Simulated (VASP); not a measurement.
ReS3: single point with PBE

ReS3:

```
Re S
1.0
    -2.46130    2.46130    2.46130
     2.46130   -2.46130    2.46130
     2.46130    2.46130   -2.46130
Re S
1 3
Cartesian
  0.0000 0.0000 0.0000
  2.4613 0.0000 0.0000
  0.0000 2.4613 0.0000
  0.0000 0.0000 2.4613
```

```json
{
  "Program": "VASP 6.6.1",
  "Task": "single point",
  "Functional": "PBE",
  "Potentials or basis": "VASP PAW PBE potentials, release 64 (Re, S)",
  "Cutoff": "600 eV",
  "k mesh": "14 × 14 × 14",
  "Occupations": "methfessel-paxton, width 0.1 eV",
  "Spin": "no spin polarisation"
}
```

| Quantity | Value |
| --- | --- |
| Pressure | 0.3 GPa |
| Band gap on the k mesh | zero (an odd number of electrons rules out a gap without spin polarisation) |

Levels at points of the mesh, in eV from the Fermi level:
```tsv
k point	band 10	band 11	band 12	band 13	band 14	band 15	band 16	band 17
(0.00, 0.00, 0.00)	-2.62	-2.62	-2.62	-0.20	-0.20	1.55	3.30	3.30
(0.50, 0.00, 0.00)	-2.72	-2.59	-0.85	-0.06	0.31	2.09	3.56	5.57
(0.50, 0.50, 0.50)	-1.14	-1.14	-1.14	-0.02	-0.02	2.82	3.63	3.63
```

Run time: 2.5 min on 1 thread of Intel(R) Xeon(R) Processor (Emerald Rapids), on a shared host, peak memory 0.3 GiB.

Caveat: spin-orbit coupling is left out, which moves the levels of the heavy elements; an odd number of electrons without spin polarisation forces a metal; a magnetic or distorted state may lie lower.
